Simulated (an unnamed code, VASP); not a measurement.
## Two plane-wave programs on TaN

```
CELL_PARAMETERS angstrom
0.00000 2.21014 2.21014
2.21014 0.00000 2.21014
2.21014 2.21014 0.00000
ATOMIC_POSITIONS crystal
Ta 0.49783 0.50217 0.50217
N 0.02806 0.97194 0.97194
```

Change from the starting cell: mode 4 frozen in at -0.122 Å, equal normal strain along x, y and z +0.0167.

Alike in both runs: task single point; functional LDA; k mesh 18 × 18 × 18; occupations gaussian, width 0.15 eV; no spin polarisation.

```csv
,VASP,unnamed code
version,VASP 6.6.1,unnamed code
potentials or method,"VASP PAW LDA potentials, release 64 (Ta_sv_GW, N), cutoff 600 eV","scalar-relativistic, plane waves, PAW"
valence electrons in the cell,18,18
```

VASP gave:

| Property | Result |
| --- | --- |
| gap on the k mesh at the Fermi level (eV) | none |
| pressure (GPa) | -12.8 |
| traceless stress, the component that is largest in VASP (GPa) | 5.30 |
| rms of the force components (eV/Å) | 0.577 |

Problem. Estimate the unnamed code's values.

Solution. gap on the k mesh at the Fermi level (eV): none; pressure (GPa): -13.9; traceless stress, the component that is largest in VASP (GPa): 5.25; rms of the force components (eV/Å): 0.567.

LDA's correlation is that of Perdew and Zunger in VASP and of Perdew and Wang (1992) in the unnamed code. Atom by atom the forces differ by 0.010 eV/Å (rms over components). A gap of «none» marks a metal or a gap that the smearing closes.

Neither program's run includes spin-orbit coupling.

Cost of the runs:

|  | VASP | unnamed code |
| --- | --- | --- |
| wall time | not given | 11 s |
| run on | 1 core | 1 thread |
| processor | Intel Xeon Platinum 8488C (Sapphire Rapids) | AMD EPYC 7R43 (Zen 3) |
| launch command | `mpirun -np 1 vasp_std > vasp.out` | `dft run input.yaml --threads 1 --pin off --max-ram 2048MiB --backend cpu --events-out ev --progress --plain --runs-dir out` |

Each time is that of a single run on a host shared with other jobs, which can slow it. A time includes anything else that the run computed. The unnamed code was a development build.
